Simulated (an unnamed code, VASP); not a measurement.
# PtSe2 in VASP and in the unnamed code

INCAR

```
SYSTEM = PtSe2
PREC = Accurate ; ENCUT = 400
EDIFF = 1E-6 ; ISMEAR = 0
SIGMA = 0.1 ; LREAL = .FALSE.
LASPH = .TRUE. ; NELM = 120
ALGO = Normal ; ISIF = 2
LWAVE = .FALSE. ; LCHARG = .TRUE.
LDIPOL = .TRUE. ; IDIPOL = 3
DIPOL = 0.5 0.5 0.500 ; GGA = PE
LELF = .TRUE. ; LVHAR = .TRUE.
LVACPOTAV = .TRUE. ; NBANDS = 18
GGA_COMPAT = .FALSE. ; NELMDL = -8
```

File KPOINTS:

```
Automatic mesh
0
G
  6 6 1
  0 0 0
```

File POSCAR:

```
PtSe2
1.0
    3.3569280000      0.0000000000      0.0000000000
   -1.6784640000      2.9071850000      0.0000000000
    0.0000000000      0.0000000000     18.0000000000
Pt Se
1 2
Direct
    0.3333333300      0.6666666700      0.5000000000
    0.6666666700      0.3333333300      0.5768172200
    0.0000000000      0.0000000000      0.4231827800
```

Input for the unnamed code:

```yaml
crystal:
  lattice:
    - [3.356928, 0.0, 0.0]
    - [-1.678464, 2.907185, 0.0]
    - [0.0, 0.0, 18.0]
  atoms:
    - { symbol: Pt, position: [0.33333333, 0.66666667, 0.5] }
    - { symbol: Se, position: [0.66666667, 0.33333333, 0.57681722] }
    - { symbol: Se, position: [0.0, 0.0, 0.42318278] }
  periodic: [true, true, false]
basis:
  ecutwfc: 420
kpoints:
  mp_grid: { grid: [6, 6, 1] }
hamiltonian:
  xc: pbe
scf:
  occupations: { method: gaussian, width: 0.1 }
output:
  forces: true
  stress: true
  eigenvalues: true
```

Alike in both runs: task single point; functional PBE; k mesh 6 × 6 × 1; occupations gaussian, width 0.1 eV; no spin polarisation.

|  | VASP | unnamed code |
| --- | --- | --- |
| version | VASP 6.6.1 | unnamed code |
| potentials or method | VASP PAW PBE potentials, release 64 (Pt, Se), cutoff 400 eV | scalar-relativistic, plane waves, PAW |
| valence electrons in the cell | 22 | 50 |

|  | VASP | unnamed code | unnamed code less VASP |
| --- | --- | --- | --- |
| gap on the k mesh at the Fermi level (eV) | 1.18 | 1.18 | +0.001 |
| least direct gap on the mesh (eV) | 1.50 | 1.50 | 0.000 |
| rms of the force components (eV/Å) | 1.260 | 1.250 | -0.0102 |

Atom by atom the forces differ by 0.010 eV/Å (rms over components). VASP's potentials hold 22 valence electrons a cell and the unnamed code's 50, so a difference there can come from the potentials and not from the codes. The unnamed code's warnings: slab cell height set.

Spin-orbit coupling is off throughout.

How long it took:

|  | VASP | unnamed code |
| --- | --- | --- |
| wall time | not given | 0.94 s |
| run on | 1 core | 4 threads |
| processor | AMD EPYC 9R45 (Zen 5) | Intel Xeon 6975P-C (Granite Rapids) |
| launch command | `mpirun -np 1 vasp_std > vasp.out` | `dft run input.yaml --threads 4 --pin off --max-ram 11264MiB --backend cpu --events-out ev --progress --plain --runs-dir out` |

Each time is that of a single run on a host shared with other jobs, which can slow it. A run may also have computed things that aren't shown. The unnamed code was a development build.
